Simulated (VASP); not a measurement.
# F (P6_3/mmc) in VASP: notebook

Runs on F. Level: PBE. Tasks: relaxation of shape and atoms at fixed volume.

All numbers are computed with VASP 6.6.1; they aren't measurements. Logs are shortened: lines on timing, memory, paths and dates and some standing lists are left out, and cuts for length are marked.

### Step 1. The cell of the first run

The structure is hexagonal, space group P6_3/mmc (No. 194). Conventional cell: a = 2.748 Å, b = 2.748 Å, c = 2.759 Å, α = 90.00°, β = 90.00°, γ = 120.00°. Within 2.8 Å of F (site symmetry -6m2) lie 14 F at 2.10 to 2.76 Å.

### Step 2. Relaxation of shape and atoms at fixed volume, PBE

The input, INCAR:

```
SYSTEM = F
ALGO = Normal
EDIFF = 1E-6
EDIFFG = -0.005
ENCUT = 600
GGA = PE
IBRION = 2
ISIF = 4
ISMEAR = -1
LASPH = .TRUE.
LCHARG = .FALSE.
LREAL = .FALSE.
LWAVE = .FALSE.
NELM = 80
NSW = 50
PREC = Accurate
SIGMA = 0.05
```

The input, KPOINTS:

```
k-points
0
G
  18 18 10
  0 0 0
```

The input, POSCAR:

```
F
1.0
    2.7476912761      0.0000000000      0.0000000000
   -1.3738456381      2.3795704469      0.0000000000
    0.0000000000      0.0000000000      2.7587874630
F
2
Direct
    0.3333333333      0.6666666667      0.2500000000
    0.6666666667      0.3333333333      0.7500000000
```

Potentials or basis: VASP PAW PBE potentials, release 64 (F).

Started as:

```bash
cat potpaw_PBE.64/F/POTCAR > POTCAR
mpirun -np 1 vasp_std > vasp.out
```

OUTCAR:

```text
SYSTEM = F
   EDIFF = 1E-6
   EDIFFG = -0.005
   ENCUT = 600
   GGA = PE
   IBRION = 2
   ISIF = 4
   ISMEAR = -1
   LASPH = .TRUE.
   LREAL = .FALSE.
   NELM = 80
   NSW = 50
   PREC = Accurate

 ion  position               nearest neighbor table
   1  0.333  0.667  0.250-
   2  0.667  0.333  0.750-

  LATTYP: Found a hexagonal cell.
 ALAT       =     2.7476912761
 C/A-ratio  =     1.0040383674

  Lattice vectors:

 A1 = (   2.7476912761,   0.0000000000,   0.0000000000)
 A2 = (  -1.3738456381,   2.3795704469,   0.0000000000)
 A3 = (   0.0000000000,   0.0000000000,   2.7587874630)

Analysis of symmetry for initial positions (statically):
=====================================================================
 Subroutine PRICEL returns:
 Original cell was already a primitive cell.

 Routine SETGRP: Setting up the symmetry group for a
 hexagonal supercell.

 Subroutine GETGRP returns: Found 24 space group operations
 (whereof 12 operations were pure point group operations)
 out of a pool of 24 trial point group operations.

The static configuration has the point symmetry D_3d.
 The point group associated with its full space group is D_6h.

Analysis of symmetry for dynamics (positions and initial velocities):
=====================================================================
 Subroutine PRICEL returns:
 Original cell was already a primitive cell.

 Routine SETGRP: Setting up the symmetry group for a
 hexagonal supercell.

 Subroutine GETGRP returns: Found 24 space group operations
 (whereof 12 operations were pure point group operations)
 out of a pool of 24 trial point group operations.

The dynamic configuration has the point symmetry D_3d.
 The point group associated with its full space group is D_6h.

 Subroutine INISYM returns: Found 24 space group operations
 (whereof 12 operations are pure point group operations),
 and found     1 'primitive' translations

----------------------------------------------------------------------------------------

                                     Primitive cell

  volume of cell :      18.0378

  direct lattice vectors                    reciprocal lattice vectors
     2.747691276  0.000000000  0.000000000     0.363941906  0.210121957  0.000000000
    -1.373845638  2.379570447  0.000000000     0.000000000  0.420243915  0.000000000
     0.000000000  0.000000000  2.758787463     0.000000000  0.000000000  0.362478086

  length of vectors
     2.747691276  2.747691276  2.758787463     0.420243915  0.420243915  0.362478086

  position of ions in fractional coordinates (direct lattice)
     0.333333333  0.666666667  0.250000000
     0.666666667  0.333333333  0.750000000

  ion indices of the primitive-cell ions
   primitive index   ion index
                 1           1
                 2           2

----------------------------------------------------------------------------------------

 KPOINTS: k-points

Automatic generation of k-mesh.
 Grid dimensions read from file:
 generate k-points for:   18   18   10

 Generating k-lattice:

  Cartesian coordinates                     Fractional coordinates (reciprocal lattice)
     0.020218995  0.011673442  0.000000000     0.055555556  0.000000000  0.000000000
     0.000000000  0.023346884  0.000000000     0.000000000  0.055555556  0.000000000
     0.000000000  0.000000000  0.036247809     0.000000000  0.000000000  0.100000000

  Length of vectors
     0.023346884  0.023346884  0.036247809

  Shift w.r.t. Gamma in fractional coordinates (k-lattice)
     0.000000000  0.000000000  0.000000000

 Subroutine IBZKPT returns following result:
 ===========================================

 Found    222 irreducible k-points:

 Following reciprocal coordinates:
            Coordinates               Weight
  0.000000  0.000000  0.000000      1.000000
  0.055556 -0.000000  0.000000      6.000000
  0.111111 -0.000000  0.000000      6.000000
  0.166667  0.000000  0.000000      6.000000
  0.222222 -0.000000  0.000000      6.000000
  0.277778  0.000000  0.000000      6.000000
[... 16 lines left out ...]
  0.333333  0.111111  0.000000     12.000000
  0.388889  0.111111  0.000000     12.000000
 [... further k-points ...]
   k-points           NKPTS =    222   k-points in BZ     NKDIM =    222   number of bands    NBANDS=     11
   number of dos      NEDOS =    301   number of ions     NIONS =      2
   total plane-waves  NPLWV =  13824
   dimension x,y,z NGX =    24 NGY =   24 NGZ =   24
   dimension x,y,z NGXF=    48 NGYF=   48 NGZF=   48
   ions per type =               2
   NGX,Y,Z   is equivalent  to a cutoff of  14.52, 14.52, 14.46 a.u.
   NGXF,Y,Z  is equivalent  to a cutoff of  29.04, 29.04, 28.93 a.u.
 SYSTEM =  F
   PREC   = accura    normal or accurate (medium, high low for compatibility)
   ISTART =      0    job   : 0-new  1-cont  2-samecut
   ICHARG =      2    charge: 1-file 2-atom 10-const
   ISPIN  =      1    spin polarized calculation?
   LNONCOLLINEAR =      F non collinear calculations
   LSORBIT =      F    spin-orbit coupling
   LASPH  =      T    aspherical Exc in radial PAW
   ENCUT  =  600.0 eV  44.10 Ry    6.64 a.u.   5.49  5.49  5.51*2*pi/ulx,y,z
   NELM   =     80;   NELMIN=  2; NELMDL= -5     # of ELM steps
   EDIFF  = 0.1E-05   stopping-criterion for ELM
   LREAL  =      F    real-space projection
   EDIFFG = -.5E-02   stopping-criterion for IOM
   NSW    =     50    number of steps for IOM
   IBRION =      2    ionic relax: 0-MD 1-quasi-New 2-CG
   NFREE  =      1    steps in history (QN), initial steepest desc. (CG)
   ISIF   =      4    stress and relaxation
   ISYM   =      2    0-nonsym 1-usesym 2-fastsym
   POTIM  = 0.5000    time-step for ionic-motion
   TEBEG  =    0.0;   TEEND  =   0.0 temperature during run
   PSTRESS=    0.0 pullay stress
   NELECT =      14.0000    total number of electrons
   NUPDOWN=      -1.0000    fix difference up-down
   EMIN   =  10.00;   EMAX   =-10.00  energy-range for DOS
   EFERMI =   0.00;   METHOD = LEGACY
   ISMEAR =    -1;   SIGMA  =   0.05  broadening in eV -4-tet -1-fermi 0-gaus
   EFERMI_NEDOS =   21; number of points for ismear=-14 and -15
   IALGO  =     38    algorithm
   IMIX   =      4    mixing-type and parameters
     AMIX     =   0.40;   BMIX     =  1.00
     AMIX_MAG =   1.60;   BMIX_MAG =  1.00
  volume/ion in A,a.u.               =       9.02        60.86
  Fermi-wavevector in a.u.,A,eV,Ry     =   1.504490  2.843074 30.796647  2.263490
  Thomas-Fermi vector in A             =   2.615463
   LORBIT       =      0    0 simple, 1 ext, 2 COOP (PROOUT), +10 PAW based schemes
   GGA     = PE    functional components
   LHFCALC =     F    Hartree Fock is set to
   AEXX    =    0.0000 exact exchange contribution
   IVDW    =     0    specifies the selected vdW correction
   LEPSILON=     F    determine dielectric tensor
   LRPA    =     F    only Hartree local field effects (RPA)
 conjugate gradient relaxation of ions
 non-spin polarized calculation
  energy-cutoff  :      600.00
  volume of cell :       18.04
 maximum number of plane-waves:       624
 NGX is ok and might be reduce to    24

--------------------------------------- Ionic step        1  -------------------------------------------

 number of electron      14.0000006 magnetization

 Free energy of the ion-electron system (eV)
  ---------------------------------------------------
  ext. energy  EPLUGINS =         0.00000000
  ---------------------------------------------------
  free energy    TOTEN  =        -1.81762125 eV

  energy without entropy =       -1.79067135  energy(sigma->0) =       -1.80414630

------------------------ aborting loop because EDIFF is reached ----------------------------------------

  FORCE on cell =-STRESS in cart. coord.  units (eV):
  Direction    XX          YY          ZZ          XY          YZ          ZX
  --------------------------------------------------------------------------------------
  -------------------------------------------------------------------------------------
  Total        1.3261291      1.3261291      1.9700832     -0.0000000     -0.0000000      0.0000000
  in kB      117.7908760    117.7908760    174.9888568     -0.0000000     -0.0000000      0.0000000
  external PRESSURE =     136.8568696 kB  Pullay stress =       0.0000000 kB

 VOLUME and BASIS-vectors are now :
 -----------------------------------------------------------------------------
  energy-cutoff  :      600.00
  volume of cell :       18.04
      direct lattice vectors                 reciprocal lattice vectors
     2.747691276  0.000000000  0.000000000     0.363941906  0.210121957  0.000000000
    -1.373845638  2.379570447  0.000000000     0.000000000  0.420243915  0.000000000
     0.000000000  0.000000000  2.758787463     0.000000000  0.000000000  0.362478086
[... 73 lines left out ...]
 POSITION                                       TOTAL-FORCE (eV/Angst)
 -----------------------------------------------------------------------------------
     -0.00000      1.55418      0.71857        -0.000000      0.000000      0.000000
      1.34596      0.77709      2.15571         0.000000     -0.000000     -0.000000
 -----------------------------------------------------------------------------------
    total drift:                               -0.000000      0.000000      0.000000

  FREE ENERGIE OF THE ION-ELECTRON SYSTEM (eV)
  ---------------------------------------------------
  free  energy   TOTEN  =        -1.8334809753 eV

  energy  without entropy=       -1.8046584494  energy(sigma->0) =       -1.81906971

--------------------------------------- Ionic step        4  -------------------------------------------

 number of electron      13.9999986 magnetization

 Free energy of the ion-electron system (eV)
  ---------------------------------------------------
  ext. energy  EPLUGINS =         0.00000000
  ---------------------------------------------------
  free energy    TOTEN  =        -1.83393296 eV

  energy without entropy =       -1.80488420  energy(sigma->0) =       -1.81940858

 E-fermi :  -1.8812     XC(G=0): -10.8282

 val. band max:       -1.8815021334   @ k =   0.2222   0.2222   0.4000
 cond. band min:      -1.8810843599   @ k =   0.2222   0.1111   0.1000
 fundamental gap:      0.0004177735
 Fermi energy:        -1.8812452033

 k-point     1 :       0.0000    0.0000    0.0000
  band No.  band energies     occupation
      1     -25.0946      2.00000
      2     -21.0701      2.00000
      3      -6.1632      2.00000
      4      -3.9348      2.00000
      5      -3.9348      2.00000
      6      -2.0469      1.92968
      7      -2.0469      1.92968
      8      -1.2177      0.00000
      9      11.8651      0.00000
     10      17.9947      0.00000
     11      26.6400      0.00000

 k-point     2 :       0.0556   -0.0000    0.0000
  band No.  band energies     occupation
      1     -25.0612      2.00000
      2     -21.0872      2.00000
      3      -6.1293      2.00000
      4      -3.9880      2.00000
      5      -3.9764      2.00000
      6      -2.1097      1.97947
      7      -2.0243      1.89185
      8      -1.2510      0.00001
      9      11.9911      0.00000
     10      18.0915      0.00000
     11      25.8723      0.00000
[... 295 lines left out ...]
 k-point    24 :       0.3889    0.1111    0.0000
  band No.  band energies     occupation
      1     -23.4622      2.00000
      2     -22.1524      2.00000
      3      -6.0312      2.00000
      4      -4.7664      2.00000
      5      -4.4662      2.00000
      6      -3.3964      2.00000
      7      -2.8821      2.00000
      8      -1.7178      0.07327
      9      15.7395      0.00000
     10      19.6934      0.00000
     11      20.7223      0.00000

 [... further k-points ...]

------------------------ aborting loop because EDIFF is reached ----------------------------------------

  FORCE on cell =-STRESS in cart. coord.  units (eV):
  Direction    XX          YY          ZZ          XY          YZ          ZX
  --------------------------------------------------------------------------------------
  -------------------------------------------------------------------------------------
  Total        1.2900954      1.2900954      1.2804845     -0.0000000      0.0000000      0.0000000
  in kB      114.5902499    114.5902499    113.7365837     -0.0000000      0.0000000      0.0000000
  external PRESSURE =     114.3056945 kB  Pullay stress =       0.0000000 kB

 VOLUME and BASIS-vectors are now :
 -----------------------------------------------------------------------------
  energy-cutoff  :      600.00
  volume of cell :       18.04
      direct lattice vectors                 reciprocal lattice vectors
     2.680477173 -0.000000000  0.000000000     0.373067904  0.215390855  0.000000000
    -1.340238586  2.321361326  0.000000000     0.000000000  0.430781709  0.000000000
     0.000000000 -0.000000000  2.898877659     0.000000000  0.000000000  0.344961091

 POSITION                                       TOTAL-FORCE (eV/Angst)
 -----------------------------------------------------------------------------------
     -0.00000      1.54757      0.72472        -0.000000      0.000000      0.000000
      1.34024      0.77379      2.17416         0.000000     -0.000000     -0.000000
 -----------------------------------------------------------------------------------
    total drift:                               -0.000000      0.000000      0.000000

  FREE ENERGIE OF THE ION-ELECTRON SYSTEM (eV)
  ---------------------------------------------------
  free  energy   TOTEN  =        -1.8339329635 eV

  energy  without entropy=       -1.8048841983  energy(sigma->0) =       -1.81940858

 reached required accuracy - stopping structural energy minimisation
```

Run time: 48 s. Hardware: 1 thread of Intel Xeon Platinum 8488C (Sapphire Rapids), shared host; peak memory 0.16 GiB.

Results:

```yaml
Free_energy: -1.8339 eV
Energy_gained_by_relaxing: 8.2 meV/atom
Ionic_steps: 4
Pressure_after_relaxing: 11.4 GPa
Band_gap_on_the_k_mesh: zero (bands 7 and 8 overlap by 1.74 eV)
```

Step by step:
```
step  energy change (eV)  largest force (eV/Å)  pressure (GPa)  volume (Å³)
   1              0.0000                0.0000           13.69        18.04
   2             -0.0060                0.0000           13.22        18.04
   3             -0.0159                0.0000           11.81        18.04
   4             -0.0163                0.0000           11.43        18.04
```

Final structure:
```yaml
crystal:
  lattice:
    - [2.68048, 0.00000, 0.00000]
    - [-1.34024, 2.32136, 0.00000]
    - [0.00000, 0.00000, 2.89888]
  atoms:
    - { symbol: F, position: [0.33333, 0.66667, 0.25000] }
    - { symbol: F, position: [0.66667, 0.33333, 0.75000] }
```

Levels at points of the mesh, in eV from the Fermi level:
| k point | band 3 | band 4 | band 5 | band 6 | band 7 | band 8 | band 9 | band 10 | band 11 |
| --- | --- | --- | --- | --- | --- | --- | --- | --- | --- |
| (0.00, 0.00, 0.00) | -4.28 | -2.05 | -2.05 | -0.17 | -0.17 | 0.66 | 13.75 | 19.88 | 28.52 |
| (0.50, 0.00, 0.00) | -4.01 | -3.09 | -2.57 | -1.50 | -1.02 | 0.25 | 17.58 | 21.37 | 22.57 |
| (0.00, 0.00, 0.50) | -2.27 | -2.27 | -1.08 | -1.08 | -1.08 | -1.08 | 17.82 | 17.82 | 29.03 |
| (0.50, 0.00, 0.50) | -5.09 | -5.09 | -1.51 | -1.51 | 0.14 | 0.14 | 19.58 | 19.58 | 24.60 |

Caveat: the nearest neighbours stand farther apart than a usual bond.

### Step 3. Relaxation of shape and atoms at fixed volume, PBE

This run uses another cell than the first one, of 10.08 Å³/atom.

The input, INCAR:

```
SYSTEM = F
  ALGO = Normal
  EDIFF = 1E-6
  EDIFFG = -0.005
  ENCUT = 600
  GGA = PE
  IBRION = 2
  ISIF = 4
  ISMEAR = -1
  LASPH = .TRUE.
  LCHARG = .FALSE.
  LREAL = .FALSE.
  LWAVE = .FALSE.
  NELM = 80
  NSW = 50
  PREC = Accurate
  SIGMA = 0.05
```

KPOINTS is that of step 2.

The input, POSCAR:

```
F
1.0
    2.8514745168      0.0000000000      0.0000000000
   -1.4257372585      2.4694493698      0.0000000000
    0.0000000000      0.0000000000      2.8629898186
F
2
Direct
    0.3333333333      0.6666666667      0.2500000000
    0.6666666667      0.3333333333      0.7500000000
```

Potentials or basis: VASP PAW PBE potentials, release 64 (F).

Started as:

```bash
cat potpaw_PBE.64/F/POTCAR > POTCAR
mpirun -np 1 vasp_std > vasp.out
```

Run time: 46 s. Hardware: 1 thread of Intel Xeon Platinum 8488C (Sapphire Rapids), shared host; peak memory 0.16 GiB.

The run converged. Its results:

- Free energy: -1.9279 eV
- Energy gained by relaxing: 0.5 meV/atom
- Ionic steps: 4
- Pressure after relaxing: 2.3 GPa
- Band gap on the k mesh: zero (bands 7 and 8 overlap by 1.61 eV)

The path:
```csv
step,energy change (eV),largest force (eV/Å),pressure (GPa),volume (Å³)
1,0.0000,0.0000,2.75,20.16
2,-0.0004,0.0000,2.64,20.16
3,-0.0010,0.0000,2.45,20.16
4,-0.0011,0.0000,2.34,20.16
```

Final structure:
```yaml
crystal:
  lattice:
    - [2.83282, 0.00000, 0.00000]
    - [-1.41641, 2.45329, 0.00000]
    - [0.00000, 0.00000, 2.90083]
  atoms:
    - { symbol: F, position: [0.33333, 0.66667, 0.25000] }
    - { symbol: F, position: [0.66667, 0.33333, 0.75000] }
```

Levels at points of the mesh, in eV from the Fermi level:
| k point | band 3 | band 4 | band 5 | band 6 | band 7 | band 8 | band 9 | band 10 | band 11 |
| --- | --- | --- | --- | --- | --- | --- | --- | --- | --- |
| (0.00, 0.00, 0.00) | -3.47 | -2.01 | -2.01 | -0.20 | -0.20 | 0.49 | 12.84 | 19.82 | 26.99 |
| (0.50, 0.00, 0.00) | -3.44 | -2.88 | -2.11 | -1.18 | -0.85 | 0.23 | 16.72 | 20.12 | 21.84 |
| (0.00, 0.00, 0.50) | -2.11 | -2.11 | -1.06 | -1.06 | -1.06 | -1.06 | 17.09 | 17.09 | 27.62 |
| (0.50, 0.00, 0.50) | -4.40 | -4.40 | -1.39 | -1.39 | 0.13 | 0.13 | 18.90 | 18.90 | 23.46 |

Caveat: the nearest neighbours stand farther apart than a usual bond.
